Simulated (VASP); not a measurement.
A run of VASP 6.6.1:

Contents of INCAR:

```
SYSTEM = PrScO
  PREC = Accurate
  ENCUT = 600
  EDIFF = 1E-7
  ISMEAR = 0
  SIGMA = 0.2
  LREAL = .FALSE.
  LASPH = .TRUE.
  NELM = 200
  ALGO = Normal
  ISIF = 3
  LWAVE = .FALSE.
  LCHARG = .FALSE.
  GGA = PE
  IBRION = 2
  NSW = 36
  EDIFFG = -0.08
  GGA_COMPAT = .FALSE.
  NELMIN = 4
  LMAXMIX = 6
```

The input KPOINTS:

```
regular mesh
0
G
  7 7 7
  0 0 0
```

Contents of POSCAR:

```
PrScO
1.0
    0.0000000000      2.3560825100      7.0460642100
    1.6592040600      0.0000000000      7.0460642100
    1.6592040600      2.3560825100      0.0000000000
Pr Sc O
1 1 1
Direct
    0.3321510000      0.3321510000      0.6678490000
    0.6642959700      0.6642959700      0.3357040300
    0.0035510000      0.0035510000      0.9964490000
```

Potentials or basis: VASP PAW PBE potentials, release 64 (Pr_3, Sc_sv, O), 4f in core.

The run is started by

```console
$ cat potpaw_PBE.64/Pr_3/POTCAR potpaw_PBE.64/Sc_sv/POTCAR potpaw_PBE.64/O/POTCAR > POTCAR
$ mpirun -np 1 vasp_std > vasp.out
```

Hardware: 1 thread of Intel(R) Xeon(R) Platinum 8488C (Sapphire Rapids), on a shared host.

Q: Estimate the wall time of this run.

A: It took 22 min on 1 thread of Intel(R) Xeon(R) Platinum 8488C (Sapphire Rapids) (shared host), peak memory 0.39 GiB. Counts: scf iterations 172, k points 64, ion steps 16.
